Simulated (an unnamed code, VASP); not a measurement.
## SiGe: VASP beside the unnamed code

Contents of POSCAR:

```
SiGe
1.0
    3.7822850451      0.0000000000      0.0000000000
   -1.8911425225      3.2755549334      0.0000000000
    0.0000000000      0.0000000000      6.8770554887
Si Ge
2 2
Direct
    0.6666666667      0.3333333333      0.8744661518
    0.3333333333      0.6666666667      0.3744661518
    0.6666666667      0.3333333333      0.5005328482
    0.3333333333      0.6666666667      0.0005328482
```

INCAR.step1

```
  ALGO = Normal
  EDIFF = 1E-4
  ENCUT = 520
  GGA = PE
  ISMEAR = 0
  LASPH = T
  LCHARG = F
  LREAL = F
  LWAVE = T
  NBANDS = 26
  NELM = 60
  PREC = Accurate
  SIGMA = 0.05
```

The input INCAR.step2:

```
  ALGO = Normal
  EDIFF = 1E-7
  ENCUT = 520
  ISIF = 2
  ISMEAR = 0
  ISTART = 1
  LASPH = T
  LCHARG = F
  LMIXTAU = T
  LREAL = F
  LWAVE = F
  METAGGA = R2SCAN
  NBANDS = 26
  NELM = 60
  PREC = Accurate
  SIGMA = 0.05
```

File KPOINTS:

```
k-points
0
Gamma
  12 12 6
```

Input for the unnamed code:

```yaml
crystal:
  lattice:
    - [3.7822850451, 0.0, 0.0]
    - [-1.8911425225, 3.2755549334, 0.0]
    - [0.0, 0.0, 6.8770554887]
  atoms:
    - { symbol: Si, position: [0.6666666667, 0.3333333333, 0.8744661518] }
    - { symbol: Si, position: [0.3333333333, 0.6666666667, 0.3744661518] }
    - { symbol: Ge, position: [0.6666666667, 0.3333333333, 0.5005328482] }
    - { symbol: Ge, position: [0.3333333333, 0.6666666667, 0.0005328482] }
basis:
  ecutwfc: 500
kpoints:
  mp_grid: { grid: [12, 12, 6] }
hamiltonian:
  xc: r2scan
scf:
  occupations: { method: gaussian, width: 0.05 }
output:
  forces: true
  stress: true
  eigenvalues: true
```

Alike in both runs: task single point; functional r2SCAN; k mesh 12 × 12 × 6; occupations gaussian, width 0.05 eV; no spin polarisation.

|  | VASP | unnamed code |
| --- | --- | --- |
| version | VASP 6.6.1 | unnamed code |
| potentials or method | VASP PAW PBE potentials, release 64 (Si, Ge_d) | scalar-relativistic, plane waves, PAW |
| plane-wave cutoff (eV) | 520 | 500 |
| valence electrons in the cell | 36 | 36 |

```csv
,VASP,unnamed code,unnamed code less VASP
gap on the k mesh at the Fermi level (eV),0.38,0.39,+0.012
least direct gap on the mesh (eV),0.38,0.39,+0.012
pressure (GPa),1.1,1.1,+0.05
"traceless stress, the component that is largest in VASP (GPa)",-12.12,-12.07,+0.053
rms of the force components (eV/Å),0.365,0.365,-0.0006
```

VASP's potentials were made for PBE, not for r2SCAN. Atom by atom the forces differ by 0.001 eV/Å (rms over components). With one functional, cell and mesh, what is left measures potentials, basis and numerics.

Run times:

|  | VASP | unnamed code |
| --- | --- | --- |
| wall time | not given | 44 s |
| run on | 1 core | 1 thread |
| processor | AMD EPYC 9R45 (Zen 5) | Intel Xeon at 2.5 GHz (Skylake/Cascade Lake) |
| launch command | `mpirun -np 1 vasp_std > vasp.out` | `dft run input.yaml --threads 1 --pin off --max-ram 2560MiB --backend cpu --events-out ev --progress --plain --runs-dir out` |

Each run was timed once on a host shared with other jobs, which can slow it. A time includes anything else that the run computed. The unnamed code was a development build.
